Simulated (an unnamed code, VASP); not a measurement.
# Two plane-wave programs on Si4B

```xyz
5
Lattice="4.6600 0.0000 0.0000 0.0000 4.6600 0.0000 0.0000 0.0000 3.8129" Properties=species:S:1:pos:R:3 pbc="T T T"
Si    2.3300    0.0000    0.0000
Si    0.0000    2.3300    0.0000
Si    2.3300    2.3300    1.9065
Si    0.0000    0.0000    0.0000
B     2.3300    2.3300    0.0000
```

Alike in both runs: functional PBE; k mesh 4 × 4 × 5; occupations gaussian, width 0.2 eV; no spin polarisation.

The unnamed code relaxed the structure, and its values are those at the end. VASP's run is a single point on that final structure, the one shown.

```csv
,VASP,unnamed code
version,VASP 6.6.1,unnamed code
potentials or method,"VASP PAW PBE potentials, release 64 (Si, B)","scalar-relativistic, plane waves, PAW"
plane-wave cutoff (eV),500,420
valence electrons in the cell,19,19
```

|  | VASP | unnamed code | unnamed code less VASP |
| --- | --- | --- | --- |
| gap on the k mesh at the Fermi level (eV) | none | none | - |
| pressure (GPa) | -0.6 | -0.6 | +0.04 |

A gap of «none» marks a metal or a gap that the smearing closes. With one functional, cell and mesh, what is left measures potentials, basis and numerics.

Run times:

|  | unnamed code | VASP |
| --- | --- | --- |
| wall time | 6.6 s | not given |
| run on | 1 thread | 1 core |
| processor | Intel Xeon 6975P-C (Granite Rapids) | Intel Xeon (Emerald Rapids) |
| launch command | `dft run input.yaml --threads 1 --pin off --max-ram 2560MiB --backend cpu --events-out ev --progress --plain --runs-dir out` | `mpirun -np 1 vasp_std > vasp.out` |

Each time is that of a single run on a shared host, so it is rough. The unnamed code's time covers its whole relaxation, of 7 steps. The unnamed code was a development build. These times show the scale of the cost.
